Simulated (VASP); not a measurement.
# SnO (P4/nmm) in VASP: further runs

The runs below take SnO through relaxation of cell and atoms, with LDA.

Program: VASP 6.6.1. These are calculated values, not measurements. Logs are shortened: lines on timing, memory, paths and dates and some standing lists are left out, and cuts for length are marked.

**1. The cell of the first run**

It takes space group P4/nmm (No. 129, tetragonal). Conventional cell: a = 3.762 Å, b = 3.762 Å, c = 4.671 Å, α = 90.00°, β = 90.00°, γ = 90.00°. Within 2.9 Å of Sn (site symmetry 4mm) lie 4 O at 2.20 Å. O (site symmetry -4m2) has 4 Sn at 2.20 Å and 4 O at 2.66 Å within 2.9 Å.

**2. Relaxation of cell and atoms, LDA**

Contents of INCAR:

```
SYSTEM = SnO
PREC = Accurate
ENCUT = 600
EDIFF = 1E-7
ISMEAR = 0
SIGMA = 0.1
LREAL = .False.
LASPH = .True.
NELM = 120
ALGO = Normal
ISIF = 3
LWAVE = .False.
LCHARG = .False.
IBRION = 2
NSW = 100
EDIFFG = -0.002
GGA_COMPAT = .False.
NELMIN = 4
```

Contents of KPOINTS:

```
regular mesh
0
Gamma
  10 10 8
  0 0 0
```

Contents of POSCAR:

```
SnO
1.0
    3.7622997308      0.0000000000      0.0000000000
    0.0000000000      3.7622997308      0.0000000000
    0.0000000000      0.0000000000      4.6713408384
Sn O
2 2
Direct
    0.5000000000      0.0000000000      0.2457968941
    0.0000000000      0.5000000000      0.7542031059
    0.0000000000      0.0000000000      0.0000000000
    0.5000000000      0.5000000000      0.0000000000
```

Potentials or basis: VASP PAW LDA potentials, release 64 (Sn_d, O).

The run is started by

```bash
cat potpaw_LDA.64/Sn_d/POTCAR potpaw_LDA.64/O/POTCAR > POTCAR
mpirun -np 1 vasp_std > vasp.out
```

OUTCAR:

```text
SYSTEM = SnO
   PREC = Accurate
   ENCUT = 600
   EDIFF = 1E-7
   ISMEAR = 0
   LREAL = .False.
   LASPH = .True.
   NELM = 120
   ISIF = 3
   IBRION = 2
   NSW = 100
   EDIFFG = -0.002
   NELMIN = 4

 ion  position               nearest neighbor table
   1  0.500  0.000  0.246-   3 2.20   4 2.20   4 2.20   3 2.20   2 3.51   2 3.51   2 3.51   2 3.51
                             2 3.57   2 3.57   2 3.57   2 3.57
   2  0.000  0.500  0.754-   3 2.20   4 2.20   3 2.20   4 2.20   1 3.51   1 3.51   1 3.51   1 3.51
                             1 3.57   1 3.57   1 3.57   1 3.57
   3  0.000  0.000  0.000-   1 2.20   2 2.20   2 2.20   1 2.20
   4  0.500  0.500  0.000-   1 2.20   2 2.20   1 2.20   2 2.20

  LATTYP: Found a simple tetragonal cell.
 ALAT       =     3.7622997308
 C/A-ratio  =     1.2416184708

  Lattice vectors:

 A1 = (   3.7622997308,   0.0000000000,   0.0000000000)
 A2 = (   0.0000000000,   3.7622997308,   0.0000000000)
 A3 = (   0.0000000000,   0.0000000000,   4.6713408384)

Analysis of symmetry for initial positions (statically):
=====================================================================
 Subroutine PRICEL returns:
 Original cell was already a primitive cell.

 Routine SETGRP: Setting up the symmetry group for a
 simple tetragonal supercell.

 Subroutine GETGRP returns: Found 16 space group operations
 (whereof  8 operations were pure point group operations)
 out of a pool of 16 trial point group operations.

The static configuration has the point symmetry D_2d.
 The point group associated with its full space group is D_4h.

Analysis of symmetry for dynamics (positions and initial velocities):
=====================================================================
 Subroutine PRICEL returns:
 Original cell was already a primitive cell.

 Routine SETGRP: Setting up the symmetry group for a
 simple tetragonal supercell.

 Subroutine GETGRP returns: Found 16 space group operations
 (whereof  8 operations were pure point group operations)
 out of a pool of 16 trial point group operations.

The dynamic configuration has the point symmetry D_2d.
 The point group associated with its full space group is D_4h.

 Subroutine INISYM returns: Found 16 space group operations
 (whereof  8 operations are pure point group operations),
 and found     1 'primitive' translations

----------------------------------------------------------------------------------------

                                     Primitive cell

  volume of cell :      66.1224

  direct lattice vectors                    reciprocal lattice vectors
     3.762299731  0.000000000  0.000000000     0.265794879  0.000000000  0.000000000
     0.000000000  3.762299731  0.000000000     0.000000000  0.265794879  0.000000000
     0.000000000  0.000000000  4.671340838     0.000000000  0.000000000  0.214071299

  length of vectors
     3.762299731  3.762299731  4.671340838     0.265794879  0.265794879  0.214071299

  position of ions in fractional coordinates (direct lattice)
     0.500000000  0.000000000  0.245796894
     0.000000000  0.500000000  0.754203106
     0.000000000  0.000000000  0.000000000
     0.500000000  0.500000000  0.000000000

  ion indices of the primitive-cell ions
   primitive index   ion index
                 1           1
                 2           2
                 3           3
                 4           4

----------------------------------------------------------------------------------------

 KPOINTS: regular mesh

Automatic generation of k-mesh.
 Grid dimensions read from file:
 generate k-points for:   10   10    8

 Generating k-lattice:

  Cartesian coordinates                     Fractional coordinates (reciprocal lattice)
     0.026579488  0.000000000  0.000000000     0.100000000  0.000000000  0.000000000
     0.000000000  0.026579488  0.000000000     0.000000000  0.100000000  0.000000000
     0.000000000  0.000000000  0.026758912     0.000000000  0.000000000  0.125000000

  Length of vectors
     0.026579488  0.026579488  0.026758912

  Shift w.r.t. Gamma in fractional coordinates (k-lattice)
     0.000000000  0.000000000  0.000000000

 Subroutine IBZKPT returns following result:
 ===========================================

 Found    105 irreducible k-points:

 Following reciprocal coordinates:
            Coordinates               Weight
  0.000000  0.000000  0.000000      1.000000
  0.100000  0.000000  0.000000      4.000000
  0.200000  0.000000  0.000000      4.000000
  0.300000  0.000000  0.000000      4.000000
  0.400000  0.000000  0.000000      4.000000
  0.500000  0.000000  0.000000      2.000000
[... 16 lines left out ...]
  0.100000  0.000000  0.125000      8.000000
  0.200000  0.000000  0.125000      8.000000
 [... further k-points ...]
   k-points           NKPTS =    105   k-points in BZ     NKDIM =    105   number of bands    NBANDS=     24
   number of dos      NEDOS =    301   number of ions     NIONS =      4
   total plane-waves  NPLWV =  36000
   dimension x,y,z NGX =    30 NGY =   30 NGZ =   40
   dimension x,y,z NGXF=    60 NGYF=   60 NGZF=   80
   ions per type =               2   2
   NGX,Y,Z   is equivalent  to a cutoff of  13.26, 13.26, 14.24 a.u.
   NGXF,Y,Z  is equivalent  to a cutoff of  26.51, 26.51, 28.47 a.u.
 SYSTEM =  SnO
   PREC   = accura    normal or accurate (medium, high low for compatibility)
   ISTART =      0    job   : 0-new  1-cont  2-samecut
   ICHARG =      2    charge: 1-file 2-atom 10-const
   ISPIN  =      1    spin polarized calculation?
   LNONCOLLINEAR =      F non collinear calculations
   LSORBIT =      F    spin-orbit coupling
   LASPH  =      T    aspherical Exc in radial PAW
   ENCUT  =  600.0 eV  44.10 Ry    6.64 a.u.   7.51  7.51  9.33*2*pi/ulx,y,z
   NELM   =    120;   NELMIN=  4; NELMDL= -5     # of ELM steps
   EDIFF  = 0.1E-06   stopping-criterion for ELM
   LREAL  =      F    real-space projection
   EDIFFG = -.2E-02   stopping-criterion for IOM
   NSW    =    100    number of steps for IOM
   IBRION =      2    ionic relax: 0-MD 1-quasi-New 2-CG
   NFREE  =      1    steps in history (QN), initial steepest desc. (CG)
   ISIF   =      3    stress and relaxation
   ISYM   =      2    0-nonsym 1-usesym 2-fastsym
   POTIM  = 0.5000    time-step for ionic-motion
   TEBEG  =    0.0;   TEEND  =   0.0 temperature during run
   PSTRESS=    0.0 pullay stress
   NELECT =      40.0000    total number of electrons
   NUPDOWN=      -1.0000    fix difference up-down
   EMIN   =  10.00;   EMAX   =-10.00  energy-range for DOS
   EFERMI =   0.00;   METHOD = LEGACY
   ISMEAR =     0;   SIGMA  =   0.10  broadening in eV -4-tet -1-fermi 0-gaus
   EFERMI_NEDOS =   21; number of points for ismear=-14 and -15
   IALGO  =     38    algorithm
   IMIX   =      4    mixing-type and parameters
     AMIX     =   0.40;   BMIX     =  1.00
     AMIX_MAG =   1.60;   BMIX_MAG =  1.00
  volume/ion in A,a.u.               =      16.53       111.55
  Fermi-wavevector in a.u.,A,eV,Ry     =   1.384561  2.616441 26.082488  1.917009
  Thomas-Fermi vector in A             =   2.509053
   LORBIT       =      0    0 simple, 1 ext, 2 COOP (PROOUT), +10 PAW based schemes
   GGA     = CA    functional components
   LHFCALC =     F    Hartree Fock is set to
   AEXX    =    0.0000 exact exchange contribution
   IVDW    =     0    specifies the selected vdW correction
   LEPSILON=     F    determine dielectric tensor
   LRPA    =     F    only Hartree local field effects (RPA)
 conjugate gradient relaxation of ions
 non-spin polarized calculation
 Gauss-broadening in eV      SIGMA  =   0.10
  energy-cutoff  :      600.00
  volume of cell :       66.12
 maximum number of plane-waves:      2239
   NGX = 15   NGY = 15   NGZ = 19

--------------------------------------- Ionic step        1  -------------------------------------------

 number of electron      40.0000014 magnetization

 Free energy of the ion-electron system (eV)
  ---------------------------------------------------
  ext. energy  EPLUGINS =         0.00000000
  ---------------------------------------------------
  free energy    TOTEN  =       -25.73693805 eV

  energy without entropy =      -25.73576427  energy(sigma->0) =      -25.73635116

------------------------ aborting loop because EDIFF is reached ----------------------------------------

  FORCE on cell =-STRESS in cart. coord.  units (eV):
  Direction    XX          YY          ZZ          XY          YZ          ZX
  --------------------------------------------------------------------------------------
  -------------------------------------------------------------------------------------
  Total        0.1606275      0.1606275      0.0245392      0.0000000      0.0000000      0.0000000
  in kB        3.8920837      3.8920837      0.5945974      0.0000000      0.0000000      0.0000000
  external PRESSURE =       2.7929216 kB  Pullay stress =       0.0000000 kB
[... 95 lines left out ...]
  FREE ENERGIE OF THE ION-ELECTRON SYSTEM (eV)
  ---------------------------------------------------
  free  energy   TOTEN  =       -25.7372875092 eV

  energy  without entropy=      -25.7361124369  energy(sigma->0) =      -25.73669997

[... ionic steps 4 to 7 ...]

--------------------------------------- Ionic step        8  -------------------------------------------

 number of electron      40.0000010 magnetization

------------------------ aborting loop because EDIFF is reached ----------------------------------------

  FORCE on cell =-STRESS in cart. coord.  units (eV):
  Direction    XX          YY          ZZ          XY          YZ          ZX
  --------------------------------------------------------------------------------------
  -------------------------------------------------------------------------------------
  Total        0.0071918      0.0071918      0.0146266      0.0000000      0.0000000      0.0000000
  in kB        0.1750909      0.1750909      0.3560975      0.0000000      0.0000000      0.0000000
  external PRESSURE =       0.2354264 kB  Pullay stress =       0.0000000 kB
[... 61 lines left out ...]
  energy  without entropy=      -25.7365459986  energy(sigma->0) =      -25.73719411

--------------------------------------- Ionic step       10  -------------------------------------------

 number of electron      40.0000010 magnetization

 Free energy of the ion-electron system (eV)
  ---------------------------------------------------
  ext. energy  EPLUGINS =         0.00000000
  ---------------------------------------------------
  free energy    TOTEN  =       -25.73785001 eV

  energy without entropy =      -25.73656330  energy(sigma->0) =      -25.73720665

 E-fermi :   7.6830     XC(G=0): -11.0164

 val. band max:        7.6664779313   @ k =   0.5000   0.5000   0.1250
 cond. band min:       7.8422099670   @ k =   0.4000   0.4000   0.0000
 fundamental gap:      0.1757320357
 Fermi energy:         7.6829619513

 k-point     1 :       0.0000    0.0000    0.0000
  band No.  band energies     occupation
      1     -14.3728      2.00000
      2     -13.9123      2.00000
      3     -13.9123      2.00000
      4     -13.8927      2.00000
      5     -13.8499      2.00000
      6     -13.8448      2.00000
[... 637 lines left out ...]
     23      11.9291      0.00000
     24      13.0553      0.00000

 [... further k-points ...]

------------------------ aborting loop because EDIFF is reached ----------------------------------------

  FORCE on cell =-STRESS in cart. coord.  units (eV):
  Direction    XX          YY          ZZ          XY          YZ          ZX
  --------------------------------------------------------------------------------------
  -------------------------------------------------------------------------------------
  Total       -0.0003652     -0.0003652     -0.0022938      0.0000000     -0.0000000      0.0000000
  in kB       -0.0088912     -0.0088912     -0.0558425      0.0000000     -0.0000000      0.0000000
  external PRESSURE =      -0.0245416 kB  Pullay stress =       0.0000000 kB
[... 19 lines left out ...]
  FREE ENERGIE OF THE ION-ELECTRON SYSTEM (eV)
  ---------------------------------------------------
  free  energy   TOTEN  =       -25.7378500065 eV

  energy  without entropy=      -25.7365632986  energy(sigma->0) =      -25.73720665

 reached required accuracy - stopping structural energy minimisation
```

Wall time 25 min (1 thread of Intel Xeon 8259CL, shared host); peak memory 0.3 GiB.

Results:

| Quantity | Value |
| --- | --- |
| Free energy | -25.7379 eV |
| Relaxed volume | 16.45 Å³/atom |
| Relaxed cell | a = 3.767 Å, b = 3.767 Å, c = 4.637 Å, α = 90.00°, β = 90.00°, γ = 90.00° |
| Space group after relaxing (to 0.1 Å) | P4/nmm (No. 129) |
| Energy gained by relaxing | 0.2 meV/atom |
| Ionic steps | 10 |
| Pressure after relaxing | 0.0 GPa |
| Band gap on the k mesh | zero (bands 20 and 21 overlap by 0.27 eV) |

The path:
| step | energy change (eV) | largest force (eV/Å) | pressure (GPa) | volume (Å³) |
| --- | --- | --- | --- | --- |
| 1 | 0.0000 | 0.0822 | 0.28 | 66.12 |
| 2 | -0.0001 | 0.0484 | -0.46 | 66.40 |
| 3 | -0.0003 | 0.0111 | -0.14 | 66.27 |
| 4 | -0.0005 | 0.0097 | -0.11 | 66.20 |
| 5 | -0.0009 | 0.0066 | -0.07 | 65.98 |
| 6 | -0.0009 | 0.0051 | -0.04 | 65.87 |
| 7 | -0.0009 | 0.0097 | 0.05 | 65.79 |
| 8 | -0.0009 | 0.0087 | 0.02 | 65.81 |
| 9 | -0.0009 | 0.0116 | -0.04 | 65.81 |
| 10 | -0.0009 | 0.0002 | 0.00 | 65.81 |

Final structure:
```
Sn O
1.0
     3.76733    0.00000    0.00000
     0.00000    3.76733    0.00000
     0.00000    0.00000    4.63689
Sn O
2 2
Direct
  0.50000 0.00000 0.24785
  0.00000 0.50000 0.75215
  0.00000 0.00000 0.00000
  0.50000 0.50000 0.00000
```

Caveat: semilocal functionals underestimate gaps, and a narrow one can read as zero; spin-orbit coupling is left out, which moves the levels of the heavy elements.

**3. Relaxation of cell and atoms, LDA**

INCAR is that of step 2.

KPOINTS is that of step 2.

Contents of POSCAR:

```
SnO
1.0
    3.7622996939      0.0000000000      0.0000000000
    0.0000000000      3.7622996939      0.0000000000
    0.0000000000      0.0000000000      4.6713409305
Sn O
2 2
Direct
    0.5000000000      0.0000000000      0.2457968972
    0.0000000000      0.5000000000      0.7542031028
    0.0000000000      0.0000000000      0.0000000000
    0.5000000000      0.5000000000      0.0000000000
```

Potentials or basis: VASP PAW LDA potentials, release 64 (Sn_d, O).

The run is started by

```bash
cat potpaw_LDA.64/Sn_d/POTCAR potpaw_LDA.64/O/POTCAR > POTCAR
mpirun -np 1 vasp_std > vasp.out
```

Run time: 17 min. Hardware: 1 thread of Oxide Virtual Turin-like, shared host; peak memory 0.26 GiB.

It converged, with:

* Free energy: -25.7379 eV
* Relaxed volume: 16.45 Å³/atom
* Relaxed cell: a = 3.767 Å, b = 3.767 Å, c = 4.637 Å, α = 90.00°, β = 90.00°, γ = 90.00°
* Space group after relaxing (to 0.1 Å): P4/nmm (No. 129)
* Energy gained by relaxing: 0.2 meV/atom
* Ionic steps: 10
* Pressure after relaxing: 0.0 GPa
* Band gap on the k mesh: zero (bands 20 and 21 overlap by 0.27 eV)

Step by step:
```csv
step,energy change (eV),largest force (eV/Å),pressure (GPa),volume (Å³)
1,0.0000,0.0822,0.28,66.12
2,-0.0001,0.0484,-0.46,66.40
3,-0.0003,0.0111,-0.14,66.27
4,-0.0005,0.0097,-0.11,66.20
5,-0.0009,0.0066,-0.07,65.98
6,-0.0009,0.0051,-0.04,65.87
7,-0.0009,0.0097,0.05,65.79
8,-0.0009,0.0087,0.02,65.81
9,-0.0009,0.0116,-0.04,65.81
10,-0.0009,0.0002,0.00,65.81
```

Final structure:
```
Sn O
1.0
     3.76733    0.00000    0.00000
     0.00000    3.76733    0.00000
     0.00000    0.00000    4.63689
Sn O
2 2
Cartesian
  1.8837 0.0000 1.1492
  0.0000 1.8837 3.4877
  0.0000 0.0000 0.0000
  1.8837 1.8837 4.6369
```

Levels at points of the mesh, in eV from the Fermi level:
| k point | band 17 | band 18 | band 19 | band 20 | band 21 | band 22 | band 23 | band 24 |
| --- | --- | --- | --- | --- | --- | --- | --- | --- |
| (0.00, 0.00, 0.00) | -3.67 | -3.35 | -3.35 | -0.04 | 2.27 | 4.43 | 4.43 | 4.69 |
| (0.50, 0.00, 0.00) | -5.11 | -5.11 | -2.98 | -2.98 | 3.34 | 3.34 | 5.79 | 5.79 |
| (0.50, 0.50, 0.00) | -2.66 | -2.66 | -1.99 | -1.99 | -0.29 | -0.29 | 4.40 | 4.40 |
| (0.00, 0.00, 0.50) | -3.37 | -3.37 | -2.79 | -2.34 | 1.52 | 2.55 | 2.55 | 3.50 |
| (0.50, 0.00, 0.50) | -5.05 | -5.05 | -1.85 | -1.85 | 2.75 | 2.75 | 5.18 | 5.18 |
| (0.50, 0.50, 0.50) | -3.00 | -3.00 | -2.66 | -2.66 | 2.18 | 2.18 | 4.35 | 4.35 |

Caveat: semilocal functionals underestimate gaps, and a narrow one can read as zero; spin-orbit coupling is left out, which moves the levels of the heavy elements.

The gap in the log of VASP goes by the Fermi energy; the results here count the filled bands.